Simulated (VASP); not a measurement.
# InSe in VASP: single point with PBEsol+D4

Aim: the single point of InSe with PBEsol+D4.

Program: VASP 6.6.1. These are calculated values, not measurements. Logs are shortened: lines on timing, memory, paths and dates and some standing lists are left out, and cuts for length are marked.

### 1 The cell of the first run

The cell holds a slab with vacuum, 4 atoms: a = 4.077 Å, b = 4.077 Å, c = 30.580 Å, α = 90.00°, β = 90.00°, γ = 120.00°.

### 2 Single point, PBEsol+D4

The input, INCAR:

```
ALGO     = Normal         # electronic algorithm
DIPOL    = 0.5 0.5 0.342
EDIFF    = 1E-6           # SCF threshold, eV
ENCUT    = 400            # plane-wave cutoff, eV
GGA      = PS             # functional
GGA_COMPAT= False        
IDIPOL   = 3            
ISIF     = 2              # what is computed and relaxed
ISMEAR   = 0              # smearing method
IVDW     = 13             # dispersion correction
LASPH    = True           # aspherical terms in the spheres
LCHARG   = True           # write CHGCAR
LDIPOL   = True         
LELF     = True           # ELF
LREAL    = False          # projectors in reciprocal space
LVACPOTAV= True         
LVHAR    = True         
LWAVE    = False          # write WAVECAR
NBANDS   = 27             # bands
NELM     = 120            # most SCF steps
NELMDL   = -8           
PREC     = Accurate       # precision mode
SIGMA    = 0.04           # smearing width, eV
```

The input, KPOINTS:

```
k-points
0
Gamma
  12 12 1
```

The input, POSCAR:

```
InSe
1.0
    4.0769160153      0.0000000000      0.0000000000
   -2.0384580076      3.5307128383      0.0000000000
    0.0000000000      0.0000000000     30.5800000000
Se In
2 2
Direct
    0.6666666667      0.3333333333      0.2564196150
    0.6666666667      0.3333333333      0.4275535555
    0.3333333333      0.6666666667      0.2966717336
    0.3333333333      0.6666666667      0.3872015893
```

Potentials or basis: VASP PAW PBE potentials, release 64 (Se, In_d).

The run is started by

```
> cat potpaw_PBE.64/Se/POTCAR potpaw_PBE.64/In_d/POTCAR > POTCAR
> mpirun -np 1 vasp_std > vasp.out
```

OUTCAR:

```text
EDIFF = 1E-6
   ENCUT = 400
   GGA = PS
   ISIF = 2
   ISMEAR = 0
   IVDW = 13
   LASPH = True
   LREAL = False
   NELM = 120
   NELMDL = -8
   PREC = Accurate

 ion  position               nearest neighbor table
   1  0.667  0.333  0.256-   3 2.66   3 2.66   3 2.66
   2  0.667  0.333  0.428-   4 2.66   4 2.66   4 2.66
   3  0.333  0.667  0.297-   1 2.66   1 2.66   1 2.66   4 2.77
   4  0.333  0.667  0.387-   2 2.66   2 2.66   2 2.66   3 2.77

  LATTYP: Found a hexagonal cell.
 ALAT       =     4.0769160153
 C/A-ratio  =     7.5007677090

  Lattice vectors:

 A1 = (   4.0769160153,   0.0000000000,   0.0000000000)
 A2 = (  -2.0384580076,   3.5307128383,   0.0000000000)
 A3 = (   0.0000000000,   0.0000000000,  30.5800000000)

Analysis of symmetry for initial positions (statically):
=====================================================================
 Subroutine PRICEL returns:
 Original cell was already a primitive cell.

 Routine SETGRP: Setting up the symmetry group for a
 hexagonal supercell.

 Subroutine GETGRP returns: Found  6 space group operations
 (whereof  6 operations were pure point group operations)
 out of a pool of 24 trial point group operations.

The static configuration has the point symmetry C_3v.

Analysis of symmetry for dynamics (positions and initial velocities):
=====================================================================
 Subroutine PRICEL returns:
 Original cell was already a primitive cell.

 Routine SETGRP: Setting up the symmetry group for a
 hexagonal supercell.

 Subroutine GETGRP returns: Found  6 space group operations
 (whereof  6 operations were pure point group operations)
 out of a pool of 24 trial point group operations.

The dynamic configuration has the point symmetry C_3v.

 Subroutine INISYM returns: Found  6 space group operations
 (whereof  6 operations are pure point group operations),
 and found     1 'primitive' translations

----------------------------------------------------------------------------------------

                                     Primitive cell

  volume of cell :     440.1814

  direct lattice vectors                    reciprocal lattice vectors
     4.076916015  0.000000000  0.000000000     0.245283444  0.141614462  0.000000000
    -2.038458008  3.530712838  0.000000000     0.000000000  0.283228925  0.000000000
     0.000000000  0.000000000 30.580000000     0.000000000  0.000000000  0.032701112

  length of vectors
     4.076916015  4.076916015 30.580000000     0.283228925  0.283228925  0.032701112

  position of ions in fractional coordinates (direct lattice)
     0.666666667  0.333333333  0.256419615
     0.666666667  0.333333333  0.427553555
     0.333333333  0.666666667  0.296671734
     0.333333333  0.666666667  0.387201589

  ion indices of the primitive-cell ions
   primitive index   ion index
                 1           1
                 2           2
                 3           3
                 4           4

----------------------------------------------------------------------------------------

 KPOINTS: k-points

Automatic generation of k-mesh.
 Grid dimensions read from file:
 generate k-points for:   12   12    1

 Generating k-lattice:

  Cartesian coordinates                     Fractional coordinates (reciprocal lattice)
     0.020440287  0.011801205  0.000000000     0.083333333  0.000000000  0.000000000
     0.000000000  0.023602410  0.000000000     0.000000000  0.083333333  0.000000000
     0.000000000  0.000000000  0.032701112     0.000000000  0.000000000  1.000000000

  Length of vectors
     0.023602410  0.023602410  0.032701112

  Shift w.r.t. Gamma in fractional coordinates (k-lattice)
     0.000000000  0.000000000  0.000000000

 Subroutine IBZKPT returns following result:
 ===========================================

 Found     19 irreducible k-points:

 Following reciprocal coordinates:
            Coordinates               Weight
  0.000000  0.000000  0.000000      1.000000
  0.083333  0.000000  0.000000      6.000000
  0.166667 -0.000000  0.000000      6.000000
  0.250000 -0.000000  0.000000      6.000000
  0.333333 -0.000000  0.000000      6.000000
  0.416667  0.000000  0.000000      6.000000
[... 11 lines left out ...]
  0.333333  0.250000  0.000000     12.000000
  0.333333  0.333333  0.000000      2.000000
   k-points           NKPTS =     19   k-points in BZ     NKDIM =     19   number of bands    NBANDS=     27
   number of dos      NEDOS =    301   number of ions     NIONS =      4
   total plane-waves  NPLWV = 156800
   dimension x,y,z NGX =    28 NGY =   28 NGZ =  200
   dimension x,y,z NGXF=    56 NGYF=   56 NGZF=  400
   ions per type =               2   2
   NGX,Y,Z   is equivalent  to a cutoff of  11.42, 11.42, 10.87 a.u.
   NGXF,Y,Z  is equivalent  to a cutoff of  22.84, 22.84, 21.75 a.u.
 SYSTEM =  unknown system
   PREC   = accura    normal or accurate (medium, high low for compatibility)
   ISTART =      0    job   : 0-new  1-cont  2-samecut
   ICHARG =      2    charge: 1-file 2-atom 10-const
   ISPIN  =      1    spin polarized calculation?
   LNONCOLLINEAR =      F non collinear calculations
   LSORBIT =      F    spin-orbit coupling
   LASPH  =      T    aspherical Exc in radial PAW
   ENCUT  =  400.0 eV  29.40 Ry    5.42 a.u.   6.65  6.65 49.87*2*pi/ulx,y,z
   NELM   =    120;   NELMIN=  2; NELMDL= -8     # of ELM steps
   EDIFF  = 0.1E-05   stopping-criterion for ELM
   LREAL  =      F    real-space projection
   EDIFFG = 0.1E-04   stopping-criterion for IOM
   NSW    =      0    number of steps for IOM
   IBRION =     -1    ionic relax: 0-MD 1-quasi-New 2-CG
   NFREE  =      0    steps in history (QN), initial steepest desc. (CG)
   ISIF   =      2    stress and relaxation
   ISYM   =      2    0-nonsym 1-usesym 2-fastsym
   POTIM  = 0.5000    time-step for ionic-motion
   TEBEG  =    0.0;   TEEND  =   0.0 temperature during run
   PSTRESS=    0.0 pullay stress
   NELECT =      38.0000    total number of electrons
   NUPDOWN=      -1.0000    fix difference up-down
   EMIN   =  10.00;   EMAX   =-10.00  energy-range for DOS
   EFERMI =   0.00;   METHOD = LEGACY
   ISMEAR =     0;   SIGMA  =   0.04  broadening in eV -4-tet -1-fermi 0-gaus
   EFERMI_NEDOS =   21; number of points for ismear=-14 and -15
   IALGO  =     38    algorithm
   IMIX   =      4    mixing-type and parameters
     AMIX     =   0.40;   BMIX     =  1.00
     AMIX_MAG =   1.60;   BMIX_MAG =  1.00
  volume/ion in A,a.u.               =     110.05       742.62
  Fermi-wavevector in a.u.,A,eV,Ry     =   0.723534  1.367281  7.122665  0.523501
  Thomas-Fermi vector in A             =   1.813775
   LORBIT       =      0    0 simple, 1 ext, 2 COOP (PROOUT), +10 PAW based schemes
   GGA     = PS    functional components
   LHFCALC =     F    Hartree Fock is set to
   AEXX    =    0.0000 exact exchange contribution
   IVDW    =    13    specifies the selected vdW correction
   LEPSILON=     F    determine dielectric tensor
   LRPA    =     F    only Hartree local field effects (RPA)
 non-spin polarized calculation
 Gauss-broadening in eV      SIGMA  =   0.04
  energy-cutoff  :      400.00
  volume of cell :      440.18
 maximum number of plane-waves:      8069
 NGX is ok and might be reduce to    28
   NGX = 13   NGY = 13   NGZ = 99

 dipolmoment           0.000000      0.000000     -0.000001 electrons x Angstroem

 number of electron      37.9999995 magnetization

 dipolmoment           0.000000      0.000000      0.000505 electrons x Angstroem

 Free energy of the ion-electron system (eV)
  ---------------------------------------------------
  ext. energy  EPLUGINS =         0.00000000
  ---------------------------------------------------
  free energy    TOTEN  =       -15.53443109 eV

  energy without entropy =      -15.53443109  energy(sigma->0) =      -15.53443109

 E-fermi :  -3.1796     XC(G=0):  -2.7458

 val. band max:       -3.4228115611   @ k =   0.0833   0.0833   0.0000
 cond. band min:      -2.1577156063   @ k =   0.0000   0.0000   0.0000
 fundamental gap:      1.2650959548
 Fermi energy:        -3.1796250138

 k-point     1 :       0.0000    0.0000    0.0000
  band No.  band energies     occupation
      1     -17.5503      2.00000
      2     -17.3418      2.00000
      3     -17.3418      2.00000
      4     -17.2481      2.00000
      5     -17.2481      2.00000
      6     -17.2425      2.00000
[... 19 lines left out ...]
     26       2.5544      0.00000
     27       2.5544      0.00000

 k-point     2 :       0.0833    0.0000    0.0000
  band No.  band energies     occupation
      1     -17.5499      2.00000
      2     -17.3654      2.00000
      3     -17.3410      2.00000
      4     -17.2785      2.00000
      5     -17.2456      2.00000
      6     -17.2437      2.00000
[... 19 lines left out ...]
     26       2.3819      0.00000
     27       2.6541      0.00000

 k-point     3 :       0.1667   -0.0000    0.0000
  band No.  band energies     occupation
      1     -17.5518      2.00000
      2     -17.4190      2.00000
      3     -17.3483      2.00000
      4     -17.3396      2.00000
      5     -17.2511      2.00000
      6     -17.2321      2.00000
[... 19 lines left out ...]
     26       2.4968      0.00000
     27       2.8875      0.00000

 k-point     4 :       0.2500   -0.0000    0.0000
  band No.  band energies     occupation
      1     -17.5675      2.00000
      2     -17.4657      2.00000
      3     -17.4228      2.00000
      4     -17.3391      2.00000
      5     -17.2581      2.00000
      6     -17.2158      2.00000
[... 19 lines left out ...]
     26       2.7380      0.00000
     27       3.2745      0.00000

 k-point     5 :       0.3333   -0.0000    0.0000
  band No.  band energies     occupation
      1     -17.6023      2.00000
      2     -17.4845      2.00000
      3     -17.4824      2.00000
      4     -17.3397      2.00000
      5     -17.2648      2.00000
      6     -17.1988      2.00000
[... 19 lines left out ...]
     26       3.1593      0.00000
     27       3.8335      0.00000

 k-point     6 :       0.4167    0.0000    0.0000
  band No.  band energies     occupation
      1     -17.6335      2.00000
      2     -17.5230      2.00000
      3     -17.4855      2.00000
      4     -17.3406      2.00000
      5     -17.2697      2.00000
      6     -17.1860      2.00000
[... 294 lines left out ...]
      1     -17.6435      2.00000
      2     -17.5402      2.00000
      3     -17.4862      2.00000
      4     -17.3519      2.00000
      5     -17.2599      2.00000
      6     -17.1918      2.00000
[... 19 lines left out ...]
     26       4.0932      0.00000
     27       4.5902      0.00000

 k-point    17 :       0.2500    0.2500    0.0000
  band No.  band energies     occupation
      1     -17.6307      2.00000
      2     -17.5272      2.00000
      3     -17.4870      2.00000
      4     -17.3538      2.00000
      5     -17.2542      2.00000
      6     -17.2005      2.00000
[... 19 lines left out ...]
     26       3.7681      0.00000
     27       3.9963      0.00000

 k-point    18 :       0.3333    0.2500    0.0000
  band No.  band energies     occupation
      1     -17.6424      2.00000
      2     -17.5424      2.00000
      3     -17.4866      2.00000
      4     -17.3579      2.00000
      5     -17.2512      2.00000
      6     -17.2005      2.00000
[... 19 lines left out ...]
     26       4.0633      0.00000
     27       4.2909      0.00000

 k-point    19 :       0.3333    0.3333    0.0000
  band No.  band energies     occupation
      1     -17.6448      2.00000
      2     -17.5467      2.00000
      3     -17.4866      2.00000
      4     -17.3609      2.00000
      5     -17.2467      2.00000
      6     -17.2044      2.00000
[... 19 lines left out ...]
     26       3.9726      0.00000
     27       4.4571      0.00000

------------------------ aborting loop because EDIFF is reached ----------------------------------------

  DFT-D4 for vdW energy calculation

  Edisp (eV):   -0.51930

  FORCE on cell =-STRESS in cart. coord.  units (eV):
  Direction    XX          YY          ZZ          XY          YZ          ZX
  --------------------------------------------------------------------------------------
  -------------------------------------------------------------------------------------
  Total      -1.58594    -1.58594    -0.03341    -0.00000     0.00000     0.00000
  in kB      -5.77252    -5.77252    -0.12161    -0.00000     0.00000     0.00000
  external pressure =       -3.89 kB  Pullay stress =        0.00 kB

 VOLUME and BASIS-vectors are now :
 -----------------------------------------------------------------------------
  energy-cutoff  :      400.00
  volume of cell :      440.18
      direct lattice vectors                 reciprocal lattice vectors
     4.076916015  0.000000000  0.000000000     0.245283444  0.141614462  0.000000000
    -2.038458008  3.530712838  0.000000000     0.000000000  0.283228925  0.000000000
     0.000000000  0.000000000 30.580000000     0.000000000  0.000000000  0.032701112

 POSITION                                       TOTAL-FORCE (eV/Angst)
 -----------------------------------------------------------------------------------
      2.03846      1.17690      7.84131         0.000000     -0.000000     -0.022972
      2.03846      1.17690     13.07459        -0.000000     -0.000000      0.003813
     -0.00000      2.35381      9.07222        -0.000000     -0.000000      0.029978
     -0.00000      2.35381     11.84062        -0.000000      0.000000     -0.010818
 -----------------------------------------------------------------------------------
    total drift:                               -0.000000      0.000001      0.000167

  FREE ENERGIE OF THE ION-ELECTRON SYSTEM (eV)
  ---------------------------------------------------
  free  energy   TOTEN  =       -16.0537301880 eV

  energy  without entropy=      -16.0537301880  energy(sigma->0) =      -16.05373019

 vacuum level on the upper side and lower side of the slab         2.459         2.452
```

Run time: 6.1 min. Hardware: 1 thread of Intel Xeon 8259CL, shared host; peak memory 0.47 GiB.

Results:

* Free energy: -16.0537 eV
* Largest force: 0.030 eV/Å
* Band gap on the k mesh: 1.27 eV (least direct gap 1.35 eV)
* Dispersion energy per atom: -0.130 eV

Forces in eV/Å, atoms in the order of the input:
```
Se   0.000  0.000 -0.023
Se   0.000  0.000  0.004
In   0.000  0.000  0.030
In   0.000  0.000 -0.011
```

Caveat: the PAW data sets were made with another functional, which shifts forces and pressure a little; spin-orbit coupling is left out, which moves the levels of the heavy elements.
